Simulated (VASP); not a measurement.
Wanted: the native input for a VASP 6.6.1 run.

```
Task                   : single point
Functional             : PBE
Potentials or basis    : VASP PAW PBE potentials, release 64 (Ba_sv, Ti_sv, O)
Cutoff                 : 520 eV
k mesh                 : 8 × 8 × 8
Occupations            : gaussian, width 0.05 eV
Spin                   : no spin polarisation
Dipole correction      : no
Further INCAR settings : ALGO = Normal; EDIFF = 1e-06; NBANDS = 28
```

The structure of BaTiO3 lies in POSCAR:

```
BaTiO3
1.0
    4.0192501416      0.0000000000      0.0000000000
    0.0000000000      4.0192501416      0.0000000000
    0.0000000000      0.0000000000      4.0192501416
Ba Ti O
1 1 3
Direct
    0.5307877545      0.4692122455      0.5000000000
    0.0000000000      0.0000000000      0.0000000000
    0.5000000000      0.0000000000      0.0000000000
    0.0000000000      0.5000000000      0.0000000000
    0.0000000000      0.0000000000      0.5000000000
```

This cell differs from its parent crystal: all Ba atoms moved +0.175 Å, as atom 1 along Cartesian [1 -1 0].

One way to write it, as run:

INCAR

```
SYSTEM = BaTiO3
  PREC = Accurate
  ENCUT = 520
  EDIFF = 1E-6
  ISMEAR = 0
  SIGMA = 0.05
  LREAL = .False.
  LASPH = .True.
  NELM = 60
  ALGO = Normal
  ISIF = 2
  LWAVE = .False.
  LCHARG = .False.
  GGA = PE
  NBANDS = 28
```

KPOINTS

```
Automatic mesh
0
Gamma
  8 8 8
  0 0 0
```

Potentials or basis: VASP PAW PBE potentials, release 64 (Ba_sv, Ti_sv, O).

Run with:

```sh
$ cat potpaw_PBE.64/Ba_sv/POTCAR potpaw_PBE.64/Ti_sv/POTCAR potpaw_PBE.64/O/POTCAR > POTCAR
$ mpirun -np 1 vasp_std > vasp.out
```

Results of the run:

```json
{
 "Pressure": "2.6 GPa",
 "Largest force": "1.162 eV/Å",
 "Band gap on the k mesh": "1.71 eV (least direct gap 1.86 eV)"
}
```

Caveat: the cell differs from its parent crystal (all Ba atoms moved +0.175 Å, as atom 1 along Cartesian [1 -1 0]); spin-orbit coupling is left out, which moves the levels of the heavy elements; forces of over 1 eV/Å act on the atoms, so gaps and moduli don't describe the material at rest.

It took 80 s on 1 thread of Intel(R) Xeon(R) 6975P-C (Granite Rapids), on a shared host, peak memory 0.3 GiB.
